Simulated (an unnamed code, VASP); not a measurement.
**Two plane-wave programs on Te2Mo**

```
CELL_PARAMETERS angstrom
3.54299 0.00000 0.00000
-1.77149 3.06832 0.00000
0.00000 0.00000 13.70320
ATOMIC_POSITIONS crystal
Te 0.27585 0.66667 0.61737
Te 0.72415 0.33333 0.11737
Te 0.27585 0.66667 0.88263
Te 0.72415 0.33333 0.38263
Mo 0.39018 0.66667 0.25000
Mo 0.60982 0.33333 0.75000
```

Change from the starting cell: mode 4 frozen in at -0.201 Å, equal normal strain along x and y +0.0133.

Alike in both runs: task single point; functional PBE; dispersion D3(BJ); k mesh 9 × 9 × 2; occupations gaussian, width 0.05 eV; no spin polarisation.

```csv
,VASP,unnamed code
version,VASP 6.6.1,unnamed code
potentials or method,"VASP PAW PBE potentials, release 64 (Te, Mo_sv)","scalar-relativistic, plane waves, PAW"
plane-wave cutoff (eV),500,420
valence electrons in the cell,52,92
```

VASP gave:

```
gap on the k mesh at the Fermi level (eV)                     : 0.62
least direct gap on the mesh (eV)                             : 0.99
pressure (GPa)                                                : -2.2
traceless stress, the component that is largest in VASP (GPa) : 0.73
rms of the force components (eV/Å)                            : 0.131
```

Q: Estimate the unnamed code's values.

A: gap on the k mesh at the Fermi level (eV): 0.63; least direct gap on the mesh (eV): 0.99; pressure (GPa): -2.2; traceless stress, the component that is largest in VASP (GPa): 0.68; rms of the force components (eV/Å): 0.138.

Atom by atom the forces differ by 0.007 eV/Å (rms over components). VASP's potentials hold 52 valence electrons a cell and the unnamed code's 92, so a difference there can come from the potentials and not from the codes.

Spin-orbit coupling is off throughout.

Cost of the runs:

|  | VASP | unnamed code |
| --- | --- | --- |
| wall time | not given | 15 s |
| run on | 1 core | 2 threads |
| processor | virtual AMD Turin | Arm Neoverse V2 |
| launch command | `mpirun -np 1 vasp_std > vasp.out` | `dft run input.yaml --threads 2 --pin off --max-ram 4096MiB --backend cpu --events-out ev --progress --plain --runs-dir out` |

Each run was timed once on a host shared with other jobs, which can slow it. A run may also have computed things that aren't shown. The unnamed code was a development build. These times show the scale of the cost.
